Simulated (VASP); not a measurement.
Runs of VASP 6.6.1 on Ga2O3. The structure is that of space group C2/m (No. 12), or close to it. The cells are those of the table. 

| cell | gap on the mesh (eV) | pressure (GPa) | largest force (eV/Å) |
| --- | --- | --- | --- |
| a = 6.095, b = 6.095, c = 6.139 Å, angles 102.0, 102.0, 27.8°, 10 atoms | 2.22 | (b) | 2.30 |
| a = 6.736, b = 6.736, c = 6.171 Å, angles 103.3, 103.3, 27.8°, 10 atoms | (c) | -18.6 | 0.54 |
| a = 6.095, b = 6.095, c = 6.000 Å, angles 102.3, 102.3, 27.8°, 10 atoms | (a) | 18.2 | 2.00 |
| a = 6.415, b = 6.415, c = 5.739 Å, angles 103.6, 103.6, 27.8°, 10 atoms | 2.09 | 5.2 | 0.54 |

Alike in all rows: task single point; level PBE; potentials or basis VASP PAW PBE potentials, release 64 (Ga_d, O); no spin polarisation; k mesh 10 × 10 × 6; cutoff (eV) 600; smearing gaussian 0.05 eV.

**Question.** Fill in the values left out.

**Answer.** (a) 2.54; (b) 13.0; (c) 0.81.

Caveats: forces of over 1 eV/Å act on the atoms, so gaps and moduli don't describe the material at rest (at least some runs); the stress differs along the axes, from -9 to 28 GPa (at least some runs); the cell stands under tension (at least some runs); the stress differs along the axes, from 0 to 31 GPa (at least some runs); the stress differs along the axes, from 2 to 11 GPa (at least some runs).

A k mesh can miss the band edges, and the runs leave out spin-orbit coupling on Ga.

Run times: 4 timed runs behind this (PBE single point; inputs of 10 atoms) took 6.2 to 20 min of wall time each, on 4 MPI ranks of various AMD EPYC and Intel Xeon processors. Launch command: `mpirun -np 4 vasp_std > vasp.out`. The hosts were shared with other jobs, which can slow a run.
